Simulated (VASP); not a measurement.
# ZnSe (R3m) in VASP: single point with HSE06

Aim: the single point of ZnSe with HSE06.

Program: VASP 6.6.1. These are calculated values, not measurements. Logs are shortened: lines on timing, memory, paths and dates and some standing lists are left out, and cuts for length are marked.

## (1) The cell of the first run

Symmetry: R3m, No. 160, trigonal system. The conventional cell has a = 4.166 Å, b = 4.166 Å, c = 9.583 Å, α = 90.00°, β = 90.00°, γ = 120.00°. Within 3.2 Å of Zn (site symmetry 3m) lie 4 Se at 2.46 to 2.52 Å. Se (site symmetry 3m) has 4 Zn at 2.46 to 2.52 Å within 3.2 Å.

## (2) Single point, HSE06 (epitaxial 111 strain +4.0%)

POSCAR reads:

```
ZnSe
1.0
   -0.1196111986      2.8261063131      2.8261063131
    2.8261063131     -0.1196111986      2.8261063131
    2.8261063131      2.8261063131     -0.1196111986
Zn Se
1 1
Direct
   -0.0031870369     -0.0031870369     -0.0031870369
    0.2531870369      0.2531870369      0.2531870369
```

INCAR.step1 reads:

```
  ALGO = Normal
  EDIFF = 1E-5
  ENCUT = 520
  GGA = PE
  ISIF = 2
  ISMEAR = 0
  KPAR = 4
  LASPH = True
  LCHARG = False
  LREAL = False
  LWAVE = True
  NBANDS = 16
  NELM = 100
  PREC = Accurate
  SIGMA = 0.01
```

INCAR.step2 reads:

```
  ALGO = Normal
  EDIFF = 1E-6
  ENCUT = 520
  GGA = PE
  HFSCREEN = 0.2079
  ISIF = 2
  ISMEAR = 0
  ISTART = 1
  KPAR = 4
  LASPH = True
  LCHARG = False
  LHFCALC = True
  LREAL = False
  LWAVE = False
  NBANDS = 16
  NELM = 100
  PREC = Accurate
  PRECFOCK = Normal
  SIGMA = 0.01
```

KPOINTS reads:

```
k-points
0
Gamma
  6 6 6
```

Potentials or basis: VASP PAW PBE potentials, release 64 (Zn, Se).

Command:

```console
cat potpaw_PBE.64/Zn/POTCAR potpaw_PBE.64/Se/POTCAR > POTCAR
cp INCAR.step1 INCAR
mpirun -np 4 vasp_std > vasp.out
cp INCAR.step2 INCAR
mpirun -np 4 vasp_std > vasp.out
```

OUTCAR:

```text
EDIFF = 1E-6
   ENCUT = 520
   GGA = PE
   HFSCREEN = 0.2079
   ISIF = 2
   ISMEAR = 0
   ISTART = 1
   LASPH = True
   LHFCALC = True
   LREAL = False
   NELM = 100
   PREC = Accurate
   PRECFOCK = Normal

 ion  position               nearest neighbor table
   1  0.997  0.997  0.997-   2 2.46   2 2.52   2 2.52   2 2.52
   2  0.253  0.253  0.253-   1 2.46   1 2.52   1 2.52   1 2.52

  LATTYP: Found a trigonal (rhomboedric) cell.
 ALAT       =     3.9985072996
 COS(alpha) =     0.4572667779

  Lattice vectors:

 A1 = (  -0.1196111986,   2.8261063131,   2.8261063131)
 A2 = (   2.8261063131,  -0.1196111986,   2.8261063131)
 A3 = (   2.8261063131,   2.8261063131,  -0.1196111986)

Analysis of symmetry for initial positions (statically):
=====================================================================
 Subroutine PRICEL returns:
 Original cell was already a primitive cell.

 Routine SETGRP: Setting up the symmetry group for a
 trigonal (rhombohedral) supercell.

 Subroutine GETGRP returns: Found  6 space group operations
 (whereof  6 operations were pure point group operations)
 out of a pool of 12 trial point group operations.

The static configuration has the point symmetry C_3v.

Analysis of symmetry for dynamics (positions and initial velocities):
=====================================================================
 Subroutine PRICEL returns:
 Original cell was already a primitive cell.

 Routine SETGRP: Setting up the symmetry group for a
 trigonal (rhombohedral) supercell.

 Subroutine GETGRP returns: Found  6 space group operations
 (whereof  6 operations were pure point group operations)
 out of a pool of 12 trial point group operations.

The dynamic configuration has the point symmetry C_3v.

 Subroutine INISYM returns: Found  6 space group operations
 (whereof  6 operations are pure point group operations),
 and found     1 'primitive' translations

----------------------------------------------------------------------------------------

                                     Primitive cell

  volume of cell :      48.0078

  direct lattice vectors                    reciprocal lattice vectors
    -0.119611199  2.826106313  2.826106313    -0.166068310  0.173407555  0.173407555
     2.826106313 -0.119611199  2.826106313     0.173407555 -0.166068310  0.173407555
     2.826106313  2.826106313 -0.119611199     0.173407555  0.173407555 -0.166068310

  length of vectors
     3.998507300  3.998507300  3.998507300     0.296174009  0.296174009  0.296174009

  position of ions in fractional coordinates (direct lattice)
     0.996812963  0.996812963  0.996812963
     0.253187037  0.253187037  0.253187037

  ion indices of the primitive-cell ions
   primitive index   ion index
                 1           1
                 2           2

----------------------------------------------------------------------------------------

 KPOINTS: k-points

Automatic generation of k-mesh.
 Grid dimensions read from file:
 generate k-points for:    6    6    6

 Generating k-lattice:

  Cartesian coordinates                     Fractional coordinates (reciprocal lattice)
    -0.027678052  0.028901259  0.028901259     0.166666667  0.000000000  0.000000000
     0.028901259 -0.027678052  0.028901259     0.000000000  0.166666667  0.000000000
     0.028901259  0.028901259 -0.027678052     0.000000000  0.000000000  0.166666667

  Length of vectors
     0.049362335  0.049362335  0.049362335

  Shift w.r.t. Gamma in fractional coordinates (k-lattice)
     0.000000000  0.000000000  0.000000000

 Subroutine IBZKPT returns following result:
 ===========================================

 Found     32 irreducible k-points:

 Following reciprocal coordinates:
            Coordinates               Weight
  0.000000  0.000000  0.000000      1.000000
  0.166667 -0.000000 -0.000000      6.000000
  0.333333 -0.000000 -0.000000      6.000000
  0.500000  0.000000 -0.000000      3.000000
  0.166667  0.166667 -0.000000      6.000000
  0.333333  0.166667 -0.000000     12.000000
[... 16 lines left out ...]
  0.500000  0.500000  0.166667      6.000000
 -0.333333  0.500000  0.166667     12.000000
 [... further k-points ...]
   k-points           NKPTS =     32   k-points in BZ     NKDIM =    216   number of bands    NBANDS=     16
   number of dos      NEDOS =    301   number of ions     NIONS =      2
   total plane-waves  NPLWV =  27000
   dimension x,y,z NGX =    30 NGY =   30 NGZ =   30
   dimension x,y,z NGXF=    60 NGYF=   60 NGZF=   60
   ions per type =               1   1
   NGX,Y,Z   is equivalent  to a cutoff of  12.47, 12.47, 12.47 a.u.
   NGXF,Y,Z  is equivalent  to a cutoff of  24.95, 24.95, 24.95 a.u.
 SYSTEM =  unknown system
   PREC   = accura    normal or accurate (medium, high low for compatibility)
   ISTART =      1    job   : 0-new  1-cont  2-samecut
   ICHARG =      0    charge: 1-file 2-atom 10-const
   ISPIN  =      1    spin polarized calculation?
   LNONCOLLINEAR =      F non collinear calculations
   LSORBIT =      F    spin-orbit coupling
   LASPH  =      T    aspherical Exc in radial PAW
   ENCUT  =  520.0 eV  38.22 Ry    6.18 a.u.   7.43  7.43  7.43*2*pi/ulx,y,z
   NELM   =    100;   NELMIN=  2; NELMDL=  0     # of ELM steps
   EDIFF  = 0.1E-05   stopping-criterion for ELM
   LREAL  =      F    real-space projection
   EDIFFG = 0.1E-04   stopping-criterion for IOM
   NSW    =      0    number of steps for IOM
   IBRION =     -1    ionic relax: 0-MD 1-quasi-New 2-CG
   NFREE  =      0    steps in history (QN), initial steepest desc. (CG)
   ISIF   =      2    stress and relaxation
   ISYM   =      3    0-nonsym 1-usesym 2-fastsym
   POTIM  = 0.5000    time-step for ionic-motion
   TEBEG  =    0.0;   TEEND  =   0.0 temperature during run
   PSTRESS=    0.0 pullay stress
   NELECT =      18.0000    total number of electrons
   NUPDOWN=      -1.0000    fix difference up-down
   EMIN   =  10.00;   EMAX   =-10.00  energy-range for DOS
   EFERMI =   0.00;   METHOD = LEGACY
   ISMEAR =     0;   SIGMA  =   0.01  broadening in eV -4-tet -1-fermi 0-gaus
   EFERMI_NEDOS =   21; number of points for ismear=-14 and -15
   IALGO  =     38    algorithm
   IMIX   =      1    mixing-type and parameters
     AMIX     =   0.40;   BMIX     =  1.00
     AMIX_MAG =   1.60;   BMIX_MAG =  1.00
  volume/ion in A,a.u.               =      24.00       161.99
  Fermi-wavevector in a.u.,A,eV,Ry     =   1.180489  2.230800 18.960445  1.393553
  Thomas-Fermi vector in A             =   2.316780
   LORBIT       =      0    0 simple, 1 ext, 2 COOP (PROOUT), +10 PAW based schemes
   GGA     = PE    functional components
   LHFCALC =     T    Hartree Fock is set to
   PRECFOCK=normal    Normal, Fast or Accurate (Low or Medium for compatibility)
   ENCUT4O =  -1.0   cutoff for four orbital integrals eV
   NKREDX  =     1    reduce k-point grid by
   NKREDY  =     1    reduce k-point grid by
   NKREDZ  =     1    reduce k-point grid by
   AEXX    =    0.2500 exact exchange contribution
   HFSCREEN=    0.2079 screening length (either q_TF or 0.3 A-1)
   HFSCREENC=   0.2079 screening length for correlation (either q_TF or 0.3 A-1)
   ENCUTFOCK=  -1.0 apply spherical cutoff to Coloumb kernel
   IVDW    =     0    specifies the selected vdW correction
   LEPSILON=     F    determine dielectric tensor
   LRPA    =     F    only Hartree local field effects (RPA)
 non-spin polarized calculation
 Gauss-broadening in eV      SIGMA  =   0.01
  energy-cutoff  :      520.00
  volume of cell :       48.01
 maximum number of plane-waves:      1314
 NGX is ok and might be reduce to    30
  NGX = 24; NGY = 24; NGZ = 24

 number of electron      18.0000006 magnetization

 Free energy of the ion-electron system (eV)
  ---------------------------------------------------
  ext. energy  EPLUGINS =         0.00000000
  ---------------------------------------------------
  free energy    TOTEN  =        -7.38838746 eV

  energy without entropy =       -7.38838746  energy(sigma->0) =       -7.38838746

 E-fermi :   0.7940     XC(G=0):  -7.5499

 val. band max:        0.7118270703   @ k =   0.0000   0.0000   0.0000
 cond. band min:       2.6521385198   @ k =   0.0000   0.0000   0.0000
 fundamental gap:      1.9403114495
 Fermi energy:         0.7940161466

 k-point     1 :       0.0000    0.0000    0.0000
  band No.  band energies     occupation
      1     -13.4947      2.00000
      2      -7.5000      2.00000
      3      -7.5000      2.00000
      4      -7.4959      2.00000
      5      -7.2156      2.00000
      6      -7.2156      2.00000
[... 8 lines left out ...]
     15      13.1175      0.00000
     16      13.1175      0.00000

 k-point     2 :       0.1667   -0.0000   -0.0000
  band No.  band energies     occupation
      1     -13.3287      2.00000
      2      -7.4807      2.00000
      3      -7.4790      2.00000
      4      -7.4556      2.00000
      5      -7.2181      2.00000
      6      -7.2152      2.00000
[... 8 lines left out ...]
     15      12.2720      0.00000
     16      12.7898      0.00000

 k-point     3 :       0.3333   -0.0000   -0.0000
  band No.  band energies     occupation
      1     -12.9623      2.00000
      2      -7.4471      2.00000
      3      -7.4423      2.00000
      4      -7.2803      2.00000
      5      -7.2166      2.00000
      6      -7.2058      2.00000
[... 8 lines left out ...]
     15      12.2758      0.00000
     16      13.2103      0.00000

 k-point     4 :       0.5000    0.0000   -0.0000
  band No.  band energies     occupation
      1     -12.7576      2.00000
      2      -7.4344      2.00000
      3      -7.4277      2.00000
      4      -7.2113      2.00000
      5      -7.2007      2.00000
      6      -7.0660      2.00000
[... 8 lines left out ...]
     15      14.1134      0.00000
     16      14.6309      0.00000
[... 324 lines left out ...]
 k-point    22 :      -0.1667    0.3333    0.1667
  band No.  band energies     occupation
      1     -12.7026      2.00000
      2      -7.4083      2.00000
      3      -7.3827      2.00000
      4      -7.2796      2.00000
      5      -7.2029      2.00000
      6      -7.1179      2.00000
[... 8 lines left out ...]
     15      14.2137      0.00000
     16      15.5805      0.00000

 k-point    23 :       0.5000    0.5000    0.1667
  band No.  band energies     occupation
      1     -12.5096      2.00000
      2      -7.3893      2.00000
      3      -7.3306      2.00000
      4      -7.3070      2.00000
      5      -7.1866      2.00000
      6      -7.0167      2.00000
[... 8 lines left out ...]
     15      15.5828      0.00000
     16      16.2749      0.00000

 k-point    24 :      -0.3333    0.5000    0.1667
  band No.  band energies     occupation
      1     -12.4639      2.00000
      2      -7.3812      2.00000
      3      -7.3405      2.00000
      4      -7.2711      2.00000
      5      -7.2016      2.00000
      6      -6.9448      2.00000
[... 8 lines left out ...]
     15      15.1452      0.00000
     16      15.7981      0.00000

 [... further k-points ...]
[... 5 lines left out ...]
  --------------------------------------------------------------------------------------
  -------------------------------------------------------------------------------------
  Total       -0.6132133     -0.6132133     -0.6132133      0.4689853      0.4689853      0.4689853
  in kB      -20.4649439    -20.4649439    -20.4649439     15.6515807     15.6515807     15.6515807
  external PRESSURE =     -20.4649439 kB  Pullay stress =       0.0000000 kB

 VOLUME and BASIS-vectors are now :
 -----------------------------------------------------------------------------
  energy-cutoff  :      520.00
  volume of cell :       48.01
      direct lattice vectors                 reciprocal lattice vectors
    -0.119611199  2.826106313  2.826106313    -0.166068310  0.173407555  0.173407555
     2.826106313 -0.119611199  2.826106313     0.173407555 -0.166068310  0.173407555
     2.826106313  2.826106313 -0.119611199     0.173407555  0.173407555 -0.166068310

 POSITION                                       TOTAL-FORCE (eV/Angst)
 -----------------------------------------------------------------------------------
      5.51497      5.51497      5.51497        -0.009110     -0.009110     -0.009110
      1.40078      1.40078      1.40078         0.009110      0.009110      0.009110
 -----------------------------------------------------------------------------------
    total drift:                               -0.000381     -0.000385     -0.000323

  FREE ENERGIE OF THE ION-ELECTRON SYSTEM (eV)
  ---------------------------------------------------
  free  energy   TOTEN  =        -7.3883874639 eV

  energy  without entropy=       -7.3883874639  energy(sigma->0) =       -7.38838746
```

Wall time 14 min (4 MPI ranks of Oxide Virtual Turin-like, shared host); peak memory 0.27 GiB.

What came out:

* Free energy: -7.3884 eV
* Pressure: -2.0 GPa
* Largest force: 0.016 eV/Å
* Band gap on the k mesh: 1.94 eV

Forces in eV/Å, atoms in the order of the input:
```
Zn  -0.009 -0.009 -0.009
Se   0.009  0.009  0.009
```

Caveat: the cell differs from its parent crystal (epitaxial 111 strain +4.0%); the PAW data sets were made with another functional, which shifts forces and pressure a little.
